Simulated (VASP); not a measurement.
# YPdCl5 (P4/mmm) in VASP: notebook, part 2 of 2

VASP 6.6.1.

### 4 Relaxation of cell and atoms, PBE, collinear spin

INCAR

```
SYSTEM = YPdCl5
PREC     = Accurate       ! precision mode
ENCUT    = 600            ! plane-wave cutoff, eV
EDIFF    = 1E-7           ! SCF threshold, eV
ISMEAR   = 0              ! smearing method
SIGMA    = 0.1            ! smearing width, eV
LREAL    = .FALSE.        ! projectors in reciprocal space
LASPH    = .TRUE.         ! aspherical terms in the spheres
NELM     = 150            ! most SCF steps
ALGO     = Normal         ! electronic algorithm
ISIF     = 3              ! what is computed and relaxed
LWAVE    = .FALSE.        ! write WAVECAR
LCHARG   = .FALSE.        ! write CHGCAR
ISPIN    = 2              ! spin polarisation
MAGMOM   = 0 1.02 0 0 0 0 0.22 ! initial moments
LORBIT   = 11             ! projections on sites
LMAXMIX  = 4              ! l up to which the mixer works
GGA      = PE             ! functional
IBRION   = 2              ! ionic algorithm
NSW      = 100            ! ionic steps
EDIFFG   = -0.01          ! ionic threshold
KPAR     = 4
```

KPOINTS

```
regular mesh
0
G
  10 10 4
  0 0 0
```

POSCAR

```
YPdCl5
1.0
    4.3491138495      0.0000000000      0.0000000000
    0.0000000000      4.3491138495      0.0000000000
    0.0000000000      0.0000000000      9.4533543903
Y Pd Cl
1 1 5
Direct
    0.0000000000      0.0000000000      0.5000000000
    0.5000000000      0.5000000000      0.0000000000
    0.5000000000      0.0000000000      0.6756303740
    0.0000000000      0.5000000000      0.6756303740
    0.5000000000      0.0000000000      0.3243696260
    0.0000000000      0.5000000000      0.3243696260
    0.0000000000      0.0000000000      0.0000000000
```

Potentials or basis: VASP PAW PBE potentials, release 64 (Y_sv, Pd, Cl).

Started as:

```console
> cat potpaw_PBE.64/Y_sv/POTCAR potpaw_PBE.64/Pd/POTCAR potpaw_PBE.64/Cl/POTCAR > POTCAR
> mpirun -np 4 vasp_std > vasp.out
```

OUTCAR:

```text
SYSTEM = YPdCl5
   PREC = Accurate
   ENCUT = 600
   EDIFF = 1E-7
   ISMEAR = 0
   LREAL = .FALSE.
   LASPH = .TRUE.
   NELM = 150
   ISIF = 3
   ISPIN = 2
   LORBIT = 11
   GGA = PE
   IBRION = 2
   NSW = 100
   EDIFFG = -0.01

 ion  position               nearest neighbor table
   1  0.000  0.000  0.500-   3 2.74   4 2.74   5 2.74   6 2.74   4 2.74   6 2.74   3 2.74   5 2.74

   2  0.500  0.500  0.000-
   3  0.500  0.000  0.676-   1 2.74   1 2.74
   4  0.000  0.500  0.676-   1 2.74   1 2.74
   5  0.500  0.000  0.324-   1 2.74   1 2.74
   6  0.000  0.500  0.324-   1 2.74   1 2.74
   7  0.000  0.000  0.000-

  LATTYP: Found a simple tetragonal cell.
 ALAT       =     4.3491138495
 C/A-ratio  =     2.1736277130

  Lattice vectors:

 A1 = (   4.3491138495,   0.0000000000,   0.0000000000)
 A2 = (   0.0000000000,   4.3491138495,   0.0000000000)
 A3 = (   0.0000000000,   0.0000000000,   9.4533543903)

Analysis of symmetry for initial positions (statically):
=====================================================================
 Subroutine PRICEL returns:
 Original cell was already a primitive cell.

 Routine SETGRP: Setting up the symmetry group for a
 simple tetragonal supercell.

 Subroutine GETGRP returns: Found 16 space group operations
 (whereof 16 operations were pure point group operations)
 out of a pool of 16 trial point group operations.

The static configuration has the point symmetry D_4h.

Analysis of symmetry for dynamics (positions and initial velocities):
[... 242 lines left out ...]

 spin component 1

 k-point     1 :       0.0000    0.0000    0.0000
  band No.  band energies     occupation
      1     -40.3189      1.00000
      2     -20.3726      1.00000
      3     -20.2851      1.00000
      4     -20.2851      1.00000
      5     -13.4021      1.00000
      6     -12.8839      1.00000
[... 877 lines left out ...]
     33       7.1117      0.00000
     34       7.3063      0.00000

 [... further k-points ...]

 spin component 2

 k-point     1 :       0.0000    0.0000    0.0000
  band No.  band energies     occupation
      1     -40.3191      1.00000
      2     -20.3724      1.00000
      3     -20.2855      1.00000
      4     -20.2855      1.00000
      5     -13.3831      1.00000
      6     -12.8660      1.00000
[... 877 lines left out ...]
     33       7.1190      0.00000
     34       7.3160      0.00000

 [... further k-points ...]

------------------------ aborting loop because EDIFF is reached ----------------------------------------

  FORCE on cell =-STRESS in cart. coord.  units (eV):
  Direction    XX          YY          ZZ          XY          YZ          ZX
  --------------------------------------------------------------------------------------
  -------------------------------------------------------------------------------------
  Total        0.0183477      0.0183477     -0.0113646      0.0000000      0.0000000      0.0000000
  in kB        0.1646824      0.1646824     -0.1020047      0.0000000      0.0000000      0.0000000
  external PRESSURE =       0.0757867 kB  Pullay stress =       0.0000000 kB

 VOLUME and BASIS-vectors are now :
 -----------------------------------------------------------------------------
  energy-cutoff  :      600.00
  volume of cell :      178.50
      direct lattice vectors                 reciprocal lattice vectors
     4.347270431  0.000000000 -0.000000000     0.230029398  0.000000000  0.000000000
     0.000000000  4.347270431 -0.000000000    -0.000000000  0.230029398 -0.000000000
     0.000000000  0.000000000  9.445233359     0.000000000  0.000000000  0.105873509

 POSITION                                       TOTAL-FORCE (eV/Angst)
 -----------------------------------------------------------------------------------
      0.00000      4.34727      4.72262        -0.000000     -0.000000      0.000000
      2.17364      2.17364     -0.00000        -0.000000     -0.000000      0.000000
      2.17364      4.34727      6.38072        -0.000000     -0.000000     -0.000430
      4.34727      2.17364      6.38072        -0.000000     -0.000000     -0.000430
      2.17364      0.00000      3.06451         0.000000      0.000000      0.000430
      0.00000      2.17364      3.06451         0.000000      0.000000      0.000430
      0.00000      4.34727     -0.00000        -0.000000     -0.000000      0.000000
 -----------------------------------------------------------------------------------
    total drift:                                0.000000      0.000000     -0.000000

  FREE ENERGIE OF THE ION-ELECTRON SYSTEM (eV)
  ---------------------------------------------------
  free  energy   TOTEN  =       -27.3894787403 eV

  energy  without entropy=      -27.3617616575  energy(sigma->0) =      -27.37562020

 reached required accuracy - stopping structural energy minimisation

 total charge

# of ion       s       p       d       f       tot
--------------------------------------------------
    1        2.153   6.344   0.820   0.088   9.404
    2        0.114   0.062   8.484   0.000   8.661
    3        1.611   3.510   0.000   0.000   5.121
    4        1.611   3.510   0.000   0.000   5.121
    5        1.611   3.510   0.000   0.000   5.121
    6        1.611   3.510   0.000   0.000   5.121
    7        1.604   3.409   0.000   0.000   5.013
--------------------------------------------------
tot         10.313  23.856   9.303   0.088  43.560

 magnetization (x)

# of ion       s       p       d       f       tot
--------------------------------------------------
    1       -0.000  -0.000  -0.000   0.000  -0.000
    2        0.014   0.003   0.916   0.000   0.934
    3        0.000   0.015   0.000   0.000   0.015
    4        0.000   0.015   0.000   0.000   0.015
    5        0.000   0.015   0.000   0.000   0.015
    6        0.000   0.015   0.000   0.000   0.015
    7        0.006   0.169   0.000   0.000   0.175
--------------------------------------------------
tot          0.022   0.230   0.916   0.000   1.168
```

Wall time 4.2 min (4 MPI ranks of Intel Xeon 6975P-C (Granite Rapids), shared host); peak memory 0.95 GiB.

What came out:

| Property | Result |
| --- | --- |
| Free energy | -27.3895 eV |
| Relaxed volume | 25.50 Å³/atom |
| Relaxed cell | a = 4.347 Å, b = 4.347 Å, c = 9.445 Å, α = 90.00°, β = 90.00°, γ = 90.00° |
| Space group after relaxing (to 0.1 Å) | P4/mmm (No. 123) |
| Energy gained by relaxing | 0.0 meV/atom |
| Ionic steps | 2 |
| Pressure after relaxing | 0.0 GPa |
| Net moment | 1.25 μB per cell |
| Site moments | Y -0.00; Pd +0.93; Cl +0.01, +0.17 (each value once) μB |
| Valence electrons inside the program's atomic spheres | Y 9.40; Pd 8.66; Cl 5.12, 5.01 (each value once) |

The path:
| step | energy change (eV) | largest force (eV/Å) | pressure (GPa) | volume (Å³) |
| --- | --- | --- | --- | --- |
| 1 | 0.0000 | 0.0159 | -0.07 | 178.81 |
| 2 | -0.0001 | 0.0004 | 0.01 | 178.50 |

Final structure:
```
CELL_PARAMETERS angstrom
4.34727 0.00000 0.00000
0.00000 4.34727 0.00000
0.00000 0.00000 9.44523
ATOMIC_POSITIONS crystal
Y 0.00000 0.00000 0.50000
Pd 0.50000 0.50000 0.00000
Cl 0.50000 0.00000 0.67555
Cl 0.00000 0.50000 0.67555
Cl 0.50000 0.00000 0.32445
Cl 0.00000 0.50000 0.32445
Cl 0.00000 0.00000 0.00000
```

### 5 Summary

| task | cell | k mesh | cutoff (eV) | gap on the mesh (eV) | pressure (GPa) | moment (μB) | relaxed volume (Å³/atom) |
| --- | --- | --- | --- | --- | --- | --- | --- |
| single point | a = 4.350, b = 4.350, c = 9.450 Å, 7 atoms, atomic positions A | 10 × 10 × 4 | 520 | none | -0.1 | 1.25 | - |
| relaxation of cell and atoms | relaxed from a = 4.372, b = 4.372, c = 9.138 Å, 7 atoms, atomic positions B | 8 × 8 × 4 | 600 | none | 0.0 | 1.26 | 25.39 |
| relaxation of cell and atoms | relaxed from a = 4.349, b = 4.349, c = 9.453 Å, 7 atoms, atomic positions C | 10 × 10 × 4 | 600 | none | 0.0 | 1.25 | 25.50 |

Alike in all rows: level PBE; potentials or basis VASP PAW PBE potentials, release 64 (Y_sv, Pd, Cl); spin collinear; smearing gaussian 0.1 eV.

Total energies depend on the potentials used, so only differences within one code and one set of settings carry meaning.
